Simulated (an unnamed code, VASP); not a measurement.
NiO: VASP beside the unnamed code

```
Ni O
1.0
     0.00000    2.06215    2.06215
     2.06215    0.00000    2.06215
     2.06215    2.06215    0.00000
Ni O
1 1
Cartesian
  0.0000 0.0000 0.0000
  2.0621 2.0621 2.0621
```

Alike in both runs: task single point; functional LDA; k mesh 10 × 10 × 10; occupations gaussian, width 0.05 eV; collinear spin; Hubbard terms Ni d U = 6.2 eV.

|  | VASP | unnamed code |
| --- | --- | --- |
| version | VASP 6.6.1 | unnamed code |
| potentials or method | VASP PAW LDA potentials, release 64 (Ni, O) | scalar-relativistic, plane waves, PAW |
| plane-wave cutoff (eV) | 600 | 420 |
| valence electrons in the cell | 16 | 24 |

```csv
,VASP,unnamed code,unnamed code less VASP
gap on the k mesh at the Fermi level (eV),1.70,1.45,-0.248
least direct gap on the mesh (eV),2.49,2.24,-0.241
pressure (GPa),-10.2,3.2,+13.39
net moment per atom (μB),1.00,1.00,0.000
size of the moment on the site where the two differ most (μB),1.78,1.68,-0.101
```

LDA's correlation is that of Perdew and Zunger in VASP and of Perdew and Wang (1992) in the unnamed code. Site moments also hang on the region over which each program counts them. The programs project onto different local orbitals, so the same U acts differently, and such runs can settle in different states. VASP's potentials hold 16 valence electrons a cell and the unnamed code's 24, so a difference there can come from the potentials and not from the codes.

How long it took:

- unnamed code: 1.5 s of wall time on 4 threads of an Arm Neoverse V1, started by `dft run input.yaml --threads 4 --pin off --max-ram 8192MiB --backend cpu --events-out ev --progress --plain --runs-dir out`.

Each run was timed once on a host shared with other jobs, which can slow it. A run may also have computed things that aren't shown. The unnamed code was a development build.
